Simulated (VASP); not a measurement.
# CuF (P6_3mc) in VASP: further runs

The runs below take CuF through single point, with r2SCAN.

Everything below comes from runs of VASP 6.6.1. Logs are shortened: lines on timing, memory, paths and dates and some standing lists are left out, and cuts for length are marked.

## 1. The cell of the first run

It takes space group P6_3mc (No. 186, hexagonal). Conventional cell: a = 2.844 Å, b = 2.844 Å, c = 6.853 Å, α = 90.00°, β = 90.00°, γ = 120.00°. Cu (site symmetry 3m) has 4 F at 1.94 to 2.22 Å within 2.6 Å. F (site symmetry 3m) has 4 Cu at 1.94 to 2.22 Å within 2.6 Å.

## 2. Single point, r2SCAN (12.00 Å³/atom)

POSCAR

```
CuF
1.0
    2.8444912025      0.0000000000      0.0000000000
   -1.4222456012      2.4634016422      0.0000000000
    0.0000000000      0.0000000000      6.8529427654
Cu F
2 2
Direct
    0.3333333333      0.6666666667      0.0459865600
    0.6666666667      0.3333333333      0.5459865600
    0.3333333333      0.6666666667      0.3290134400
    0.6666666667      0.3333333333      0.8290134400
```

INCAR.step1

```
PREC = Accurate
ENCUT = 900
ISMEAR = -1
SIGMA = 0.02
LREAL = F
LASPH = T
NELM = 120
NBANDS = 34
GGA = PE
ALGO = Normal
EDIFF = 1E-5
LWAVE = T
LCHARG = F
GGA_COMPAT = F
```

INCAR.step2

```
PREC = Accurate
ENCUT = 900
EDIFF = 1E-6
ISMEAR = -1
SIGMA = 0.02
LREAL = F
LASPH = T
NELM = 120
ALGO = Normal
ISIF = 2
LWAVE = F
LCHARG = T
METAGGA = R2SCAN
LMIXTAU = T
LELF = T
LVHAR = T
NBANDS = 34
ISTART = 1
GGA_COMPAT = F
```

KPOINTS

```
regular mesh
0
Gamma
  9 9 4
```

Potentials or basis: VASP PAW PBE potentials, release 64 (Cu_sv_GW, F).

Launch:

```
$ cat potpaw_PBE.64/Cu_sv_GW/POTCAR potpaw_PBE.64/F/POTCAR > POTCAR
$ cp INCAR.step1 INCAR
$ mpirun -np 1 vasp_std > vasp.out
$ cp INCAR.step2 INCAR
$ mpirun -np 1 vasp_std > vasp.out
```

OUTCAR:

```text
PREC = Accurate
   ENCUT = 900
   EDIFF = 1E-6
   ISMEAR = -1
   LREAL = F
   LASPH = T
   NELM = 120
   ISIF = 2
   METAGGA = R2SCAN
   ISTART = 1

 ion  position               nearest neighbor table
   1  0.333  0.667  0.046-   3 1.94   4 2.22   4 2.22   4 2.22
   2  0.667  0.333  0.546-   4 1.94   3 2.22   3 2.22   3 2.22
   3  0.333  0.667  0.329-   1 1.94   2 2.22   2 2.22   2 2.22
   4  0.667  0.333  0.829-   2 1.94   1 2.22   1 2.22   1 2.22

  LATTYP: Found a hexagonal cell.
 ALAT       =     2.8444912025
 C/A-ratio  =     2.4091980876

  Lattice vectors:

 A1 = (   2.8444912025,   0.0000000000,   0.0000000000)
 A2 = (  -1.4222456012,   2.4634016422,   0.0000000000)
 A3 = (   0.0000000000,   0.0000000000,   6.8529427654)

Analysis of symmetry for initial positions (statically):
=====================================================================
 Subroutine PRICEL returns:
 Original cell was already a primitive cell.

 Routine SETGRP: Setting up the symmetry group for a
 hexagonal supercell.

 Subroutine GETGRP returns: Found 12 space group operations
 (whereof  6 operations were pure point group operations)
 out of a pool of 24 trial point group operations.

The static configuration has the point symmetry C_3v.
 The point group associated with its full space group is C_6v.

Analysis of symmetry for dynamics (positions and initial velocities):
=====================================================================
 Subroutine PRICEL returns:
 Original cell was already a primitive cell.

 Routine SETGRP: Setting up the symmetry group for a
 hexagonal supercell.

 Subroutine GETGRP returns: Found 12 space group operations
 (whereof  6 operations were pure point group operations)
 out of a pool of 24 trial point group operations.

The dynamic configuration has the point symmetry C_3v.
 The point group associated with its full space group is C_6v.

 Subroutine INISYM returns: Found 12 space group operations
 (whereof  6 operations are pure point group operations),
 and found     1 'primitive' translations

----------------------------------------------------------------------------------------

                                     Primitive cell

  volume of cell :      48.0194

  direct lattice vectors                    reciprocal lattice vectors
     2.844491202  0.000000000  0.000000000     0.351556721  0.202971367  0.000000000
    -1.422245601  2.463401642  0.000000000     0.000000000  0.405942735  0.000000000
     0.000000000  0.000000000  6.852942765     0.000000000  0.000000000  0.145922713

  length of vectors
     2.844491202  2.844491202  6.852942765     0.405942735  0.405942735  0.145922713

  position of ions in fractional coordinates (direct lattice)
     0.333333333  0.666666667  0.045986560
     0.666666667  0.333333333  0.545986560
     0.333333333  0.666666667  0.329013440
     0.666666667  0.333333333  0.829013440

  ion indices of the primitive-cell ions
   primitive index   ion index
                 1           1
                 2           2
                 3           3
                 4           4

----------------------------------------------------------------------------------------

 KPOINTS: regular mesh

Automatic generation of k-mesh.
 Grid dimensions read from file:
 generate k-points for:    9    9    4

 Generating k-lattice:

  Cartesian coordinates                     Fractional coordinates (reciprocal lattice)
     0.039061858  0.022552374  0.000000000     0.111111111  0.000000000  0.000000000
     0.000000000  0.045104748  0.000000000     0.000000000  0.111111111  0.000000000
     0.000000000  0.000000000  0.036480678     0.000000000  0.000000000  0.250000000

  Length of vectors
     0.045104748  0.045104748  0.036480678

  Shift w.r.t. Gamma in fractional coordinates (k-lattice)
     0.000000000  0.000000000  0.000000000

 Subroutine IBZKPT returns following result:
 ===========================================

 Found     36 irreducible k-points:

 Following reciprocal coordinates:
            Coordinates               Weight
  0.000000  0.000000  0.000000      1.000000
  0.111111 -0.000000  0.000000      6.000000
  0.222222  0.000000  0.000000      6.000000
  0.333333 -0.000000  0.000000      6.000000
  0.444444  0.000000  0.000000      6.000000
  0.111111  0.111111  0.000000      6.000000
[... 16 lines left out ...]
  0.333333  0.222222  0.250000     24.000000
  0.333333  0.333333  0.250000      4.000000
 [... further k-points ...]
   k-points           NKPTS =     36   k-points in BZ     NKDIM =     36   number of bands    NBANDS=     34
   number of dos      NEDOS =    301   number of ions     NIONS =      4
   total plane-waves  NPLWV =  54880
   dimension x,y,z NGX =    28 NGY =   28 NGZ =   70
   dimension x,y,z NGXF=    56 NGYF=   56 NGZF=  140
   ions per type =               2   2
   NGX,Y,Z   is equivalent  to a cutoff of  16.36, 16.36, 16.98 a.u.
   NGXF,Y,Z  is equivalent  to a cutoff of  32.73, 32.73, 33.96 a.u.
 SYSTEM =  unknown system
   PREC   = accura    normal or accurate (medium, high low for compatibility)
   ISTART =      1    job   : 0-new  1-cont  2-samecut
   ICHARG =      0    charge: 1-file 2-atom 10-const
   ISPIN  =      1    spin polarized calculation?
   LNONCOLLINEAR =      F non collinear calculations
   LSORBIT =      F    spin-orbit coupling
   LASPH  =      T    aspherical Exc in radial PAW
   ENCUT  =  900.0 eV  66.15 Ry    8.13 a.u.   6.96  6.96 16.76*2*pi/ulx,y,z
   NELM   =    120;   NELMIN=  2; NELMDL=  0     # of ELM steps
   EDIFF  = 0.1E-05   stopping-criterion for ELM
   LREAL  =      F    real-space projection
   EDIFFG = 0.1E-04   stopping-criterion for IOM
   NSW    =      0    number of steps for IOM
   IBRION =     -1    ionic relax: 0-MD 1-quasi-New 2-CG
   NFREE  =      0    steps in history (QN), initial steepest desc. (CG)
   ISIF   =      2    stress and relaxation
   ISYM   =      2    0-nonsym 1-usesym 2-fastsym
   POTIM  = 0.5000    time-step for ionic-motion
   TEBEG  =    0.0;   TEEND  =   0.0 temperature during run
   PSTRESS=    0.0 pullay stress
   NELECT =      52.0000    total number of electrons
   NUPDOWN=      -1.0000    fix difference up-down
   EMIN   =  10.00;   EMAX   =-10.00  energy-range for DOS
   EFERMI =   0.00;   METHOD = LEGACY
   ISMEAR =    -1;   SIGMA  =   0.02  broadening in eV -4-tet -1-fermi 0-gaus
   EFERMI_NEDOS =   21; number of points for ismear=-14 and -15
   IALGO  =     38    algorithm
   IMIX   =      4    mixing-type and parameters
     AMIX     =   0.40;   BMIX     =  1.00
     AMIX_MAG =   1.60;   BMIX_MAG =  1.00
  volume/ion in A,a.u.               =      12.00        81.01
  Fermi-wavevector in a.u.,A,eV,Ry     =   1.681139  3.176892 38.453173  2.826229
  Thomas-Fermi vector in A             =   2.764749
   LORBIT       =      0    0 simple, 1 ext, 2 COOP (PROOUT), +10 PAW based schemes
   METAGGA = R2SCAN    functional components
   LHFCALC =     F    Hartree Fock is set to
   AEXX    =    0.0000 exact exchange contribution
   IVDW    =     0    specifies the selected vdW correction
   LEPSILON=     F    determine dielectric tensor
   LRPA    =     F    only Hartree local field effects (RPA)
 non-spin polarized calculation
  energy-cutoff  :      900.00
  volume of cell :       48.02
 maximum number of plane-waves:      2963
 NGX is ok and might be reduce to    28

 number of electron      51.9999989 magnetization

 Free energy of the ion-electron system (eV)
  ---------------------------------------------------
  ext. energy  EPLUGINS =         0.00000000
  ---------------------------------------------------
  free energy    TOTEN  =       -32.28022497 eV

  energy without entropy =      -32.28022145  energy(sigma->0) =      -32.28022321

 E-fermi :   3.2619     XC(G=0): -11.7520

 val. band max:        3.0713849201   @ k =   0.4444   0.0000   0.0000
 cond. band min:       3.3917364448   @ k =   0.0000   0.0000   0.0000
 fundamental gap:      0.3203515247
 Fermi energy:         3.2618572934

 k-point     1 :       0.0000    0.0000    0.0000
  band No.  band energies     occupation
      1    -111.6031      2.00000
      2    -111.6030      2.00000
      3     -67.5070      2.00000
      4     -67.5061      2.00000
      5     -67.4685      2.00000
      6     -67.4685      2.00000
[... 26 lines left out ...]
     33      23.0045      0.00000
     34      23.5948      0.00000

 k-point     2 :       0.1111   -0.0000    0.0000
  band No.  band energies     occupation
      1    -111.6028      2.00000
      2    -111.6028      2.00000
      3     -67.5067      2.00000
      4     -67.5058      2.00000
      5     -67.4711      2.00000
      6     -67.4711      2.00000
[... 26 lines left out ...]
     33      21.3214      0.00000
     34      22.3370      0.00000

 k-point     3 :       0.2222    0.0000    0.0000
  band No.  band energies     occupation
      1    -111.6023      2.00000
      2    -111.6023      2.00000
      3     -67.5059      2.00000
      4     -67.5052      2.00000
      5     -67.4777      2.00000
      6     -67.4776      2.00000
[... 26 lines left out ...]
     33      18.4246      0.00000
     34      20.3642      0.00000
[... 704 lines left out ...]
 k-point    23 :       0.3333    0.2222    0.2500
  band No.  band energies     occupation
      1    -111.6011      2.00000
      2    -111.6011      2.00000
      3     -67.5041      2.00000
      4     -67.5039      2.00000
      5     -67.4874      2.00000
      6     -67.4874      2.00000
[... 26 lines left out ...]
     33      16.5341      0.00000
     34      18.0896      0.00000

 k-point    24 :       0.3333    0.3333    0.2500
  band No.  band energies     occupation
      1    -111.6010      2.00000
      2    -111.6010      2.00000
      3     -67.5038      2.00000
      4     -67.5038      2.00000
      5     -67.4842      2.00000
      6     -67.4842      2.00000
[... 26 lines left out ...]
     33      17.5891      0.00000
     34      18.2554      0.00000

 [... further k-points ...]

------------------------ aborting loop because EDIFF is reached ----------------------------------------

  FORCE on cell =-STRESS in cart. coord.  units (eV):
  Direction    XX          YY          ZZ          XY          YZ          ZX
  --------------------------------------------------------------------------------------
  -------------------------------------------------------------------------------------
  Total       -1.2164658     -1.2164658     -2.9731071     -0.0000000      0.0000000      0.0000000
  in kB      -40.5876177    -40.5876177    -99.1982953     -0.0000000      0.0000000      0.0000000
  external PRESSURE =     -60.1245102 kB  Pullay stress =       0.0000000 kB

 VOLUME and BASIS-vectors are now :
 -----------------------------------------------------------------------------
  energy-cutoff  :      900.00
  volume of cell :       48.02
      direct lattice vectors                 reciprocal lattice vectors
     2.844491202  0.000000000  0.000000000     0.351556721  0.202971367  0.000000000
    -1.422245601  2.463401642  0.000000000     0.000000000  0.405942735  0.000000000
     0.000000000  0.000000000  6.852942765     0.000000000  0.000000000  0.145922713

 POSITION                                       TOTAL-FORCE (eV/Angst)
 -----------------------------------------------------------------------------------
     -0.00000      1.64227      0.31514        -0.000000      0.000000      0.036021
      1.42225      0.82113      3.74161         0.000000     -0.000000      0.036021
     -0.00000      1.64227      2.25471        -0.000000     -0.000000     -0.036021
      1.42225      0.82113      5.68118         0.000000     -0.000000     -0.036021
 -----------------------------------------------------------------------------------
    total drift:                               -0.000001      0.000001      0.001569

  FREE ENERGIE OF THE ION-ELECTRON SYSTEM (eV)
  ---------------------------------------------------
  free  energy   TOTEN  =       -32.2802249741 eV

  energy  without entropy=      -32.2802214489  energy(sigma->0) =      -32.28022321
```

Run time: 11 min. Hardware: 1 thread of Intel Xeon Platinum 8259CL at 2.50GHz (Skylake/Cascade Lake), shared host; peak memory 0.32 GiB.

Results:

```
Free energy            : -32.2802 eV
Pressure               : -6.0 GPa
Largest force          : 0.036 eV/Å
Band gap on the k mesh : 0.32 eV (least direct gap 0.69 eV)
```

Forces on the atoms (eV/Å):
```
Cu   0.000  0.000  0.036
Cu   0.000  0.000  0.036
F    0.000  0.000 -0.036
F    0.000  0.000 -0.036
```

Stress tensor (GPa, compression positive):
```
-4.06  0.00  0.00
 0.00 -4.06  0.00
 0.00  0.00 -9.92
```

Caveat: the stress differs along the axes, from -10 to -4 GPa; the structure was generated, so it needn't be the stable form of CuF; semilocal functionals underestimate gaps, and a narrow one can read as zero; the PAW data sets were made with another functional, which shifts forces and pressure a little. A k mesh can miss the band edges.

## 3. Single point, r2SCAN (10.65 Å³/atom)

This run uses another cell than the first one, of 10.65 Å³/atom.

POSCAR

```
CuF
1.0
    2.7328256442      0.0000000000      0.0000000000
   -1.3664128221      2.3666964320      0.0000000000
    0.0000000000      0.0000000000      6.5839183161
Cu F
2 2
Direct
    0.3333333333      0.6666666667      0.0459865600
    0.6666666667      0.3333333333      0.5459865600
    0.3333333333      0.6666666667      0.3290134400
    0.6666666667      0.3333333333      0.8290134400
```

INCAR.step1

```
ALGO     = Normal         # electronic algorithm
EDIFF    = 1E-5           # SCF threshold, eV
ENCUT    = 900            # plane-wave cutoff, eV
GGA      = PE             # functional
GGA_COMPAT= F            
ISMEAR   = -1             # smearing method
LASPH    = T              # aspherical terms in the spheres
LCHARG   = F              # write CHGCAR
LREAL    = F              # projectors in reciprocal space
LWAVE    = T              # write WAVECAR
NBANDS   = 34             # bands
NELM     = 120            # most SCF steps
PREC     = Accurate       # precision mode
SIGMA    = 0.02           # smearing width, eV
```

INCAR.step2

```
ALGO     = Normal         # electronic algorithm
EDIFF    = 1E-6           # SCF threshold, eV
ENCUT    = 900            # plane-wave cutoff, eV
GGA_COMPAT= F            
ISIF     = 2              # what is computed and relaxed
ISMEAR   = -1             # smearing method
ISTART   = 1            
LASPH    = T              # aspherical terms in the spheres
LCHARG   = F              # write CHGCAR
LMIXTAU  = T            
LREAL    = F              # projectors in reciprocal space
LWAVE    = F              # write WAVECAR
METAGGA  = R2SCAN         # meta-GGA
NBANDS   = 34             # bands
NELM     = 120            # most SCF steps
PREC     = Accurate       # precision mode
SIGMA    = 0.02           # smearing width, eV
```

KPOINTS

```
k-points
0
Gamma
  9 9 4
```

Potentials or basis: VASP PAW PBE potentials, release 64 (Cu_sv_GW, F).

Launch:

```
$ cat potpaw_PBE.64/Cu_sv_GW/POTCAR potpaw_PBE.64/F/POTCAR > POTCAR
$ cp INCAR.step1 INCAR
$ mpirun -np 1 vasp_std > vasp.out
$ cp INCAR.step2 INCAR
$ mpirun -np 1 vasp_std > vasp.out
```

Wall time 5.7 min (1 thread of Intel Xeon Platinum 8488C (Sapphire Rapids), shared host); peak memory 0.31 GiB.

The run converged. Its results:

```
Free energy            : -32.2754 eV
Pressure               : 7.4 GPa
Largest force          : 0.100 eV/Å
Band gap on the k mesh : 0.44 eV (least direct gap 0.89 eV)
```

Forces in eV/Å, atoms in the order of the input:
```
Cu   0.000  0.000 -0.100
Cu   0.000  0.000 -0.100
F    0.000  0.000  0.100
F    0.000  0.000  0.100
```

Stress tensor (GPa, compression positive):
```
 4.72  0.00  0.00
 0.00  4.72  0.00
 0.00  0.00 12.73
```

Levels at points of the mesh, in eV from the valence-band top:
| k point | band 23 | band 24 | band 25 | band 26 | band 27 | band 28 | band 29 | band 30 |
| --- | --- | --- | --- | --- | --- | --- | --- | --- |
| (0.00, 0.00, 0.00) | -1.03 | -1.03 | -0.44 | -0.44 | 0.44 | 3.77 | 6.56 | 12.71 |
| (0.00, 0.00, 0.50) | -0.72 | -0.72 | -0.72 | -0.72 | 1.61 | 1.61 | 9.39 | 9.39 |

Caveat: the stress differs along the axes, from 5 to 13 GPa; the structure was generated, so it needn't be the stable form of CuF; semilocal functionals underestimate gaps, and a narrow one can read as zero; the PAW data sets were made with another functional, which shifts forces and pressure a little. A k mesh can miss the band edges.
